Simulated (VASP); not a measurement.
Set up this calculation in VASP 6.6.1, as the native input.

- Task: single point
- Functional: r2SCAN
- Dispersion: rVV10
- Potentials or basis: VASP PAW PBE potentials, release 64 (Ca_sv, O)
- Cutoff: 660 eV
- k mesh: 8 × 8 × 8
- Occupations: gaussian, width 0.02 eV
- Spin: no spin polarisation
- Dipole correction: no
- Further INCAR settings: ALGO = Normal; EDIFF = 1e-06; NBANDS = 15

The system is CaO.

```
Ca O
1.0
     0.00000    2.39033    2.39033
     2.39033    0.00000    2.39033
     2.39033    2.39033    0.00000
Ca O
1 1
Direct
  0.00000 0.00000 0.00000
  0.50000 0.50000 0.50000
```

These files were run (other wordings do the same):

POSCAR

```
CaO
1.0
    0.0000000000      2.3903322869      2.3903322869
    2.3903322869      0.0000000000      2.3903322869
    2.3903322869      2.3903322869      0.0000000000
Ca O
1 1
Direct
    0.0000000000      0.0000000000      0.0000000000
    0.5000000000      0.5000000000      0.5000000000
```

INCAR.step1

```
SYSTEM = CaO
ALGO     = Normal         ! electronic algorithm
EDIFF    = 1E-5           ! SCF threshold, eV
ENCUT    = 660            ! plane-wave cutoff, eV
GGA      = PE             ! functional
GGA_COMPAT= .False.      
ISMEAR   = 0              ! smearing method
LASPH    = .True.         ! aspherical terms in the spheres
LCHARG   = .False.        ! write CHGCAR
LREAL    = .False.        ! projectors in reciprocal space
LWAVE    = .True.         ! write WAVECAR
NBANDS   = 15             ! bands
NELM     = 120            ! most SCF steps
PREC     = Accurate       ! precision mode
SIGMA    = 0.02           ! smearing width, eV
```

INCAR.step2

```
SYSTEM = CaO
ALGO     = Normal         ! electronic algorithm
BPARAM   = 11.95        
CPARAM   = 0.0093       
EDIFF    = 1E-6           ! SCF threshold, eV
ENCUT    = 660            ! plane-wave cutoff, eV
GGA_COMPAT= .False.      
ISIF     = 2              ! what is computed and relaxed
ISMEAR   = 0              ! smearing method
ISTART   = 1            
IVDW_NL  = 2            
LASPH    = .True.         ! aspherical terms in the spheres
LCHARG   = .False.        ! write CHGCAR
LMIXTAU  = .True.       
LREAL    = .False.        ! projectors in reciprocal space
LUSE_VDW = .True.       
LWAVE    = .False.        ! write WAVECAR
METAGGA  = R2SCAN         ! meta-GGA
NBANDS   = 15             ! bands
NELM     = 120            ! most SCF steps
PREC     = Accurate       ! precision mode
SIGMA    = 0.02           ! smearing width, eV
```

KPOINTS

```
k-points
0
Gamma
  8 8 8
  0 0 0
```

Potentials or basis: VASP PAW PBE potentials, release 64 (Ca_sv, O).

Run with:

```sh
$ cat potpaw_PBE.64/Ca_sv/POTCAR potpaw_PBE.64/O/POTCAR > POTCAR
$ cp INCAR.step1 INCAR
$ mpirun -np 1 vasp_std > vasp.out
$ cp INCAR.step2 INCAR
$ mpirun -np 1 vasp_std > vasp.out
```

Results of the run:

| Property | Result |
| --- | --- |
| Pressure | 0.9 GPa |
| Band gap on the k mesh | 4.15 eV (least direct gap 4.52 eV) |

Caveat: the PAW data sets were made with another functional, which shifts forces and pressure a little.

Wall time 95 s on 1 thread of Intel Xeon 8481C (shared host), peak memory 0.27 GiB.
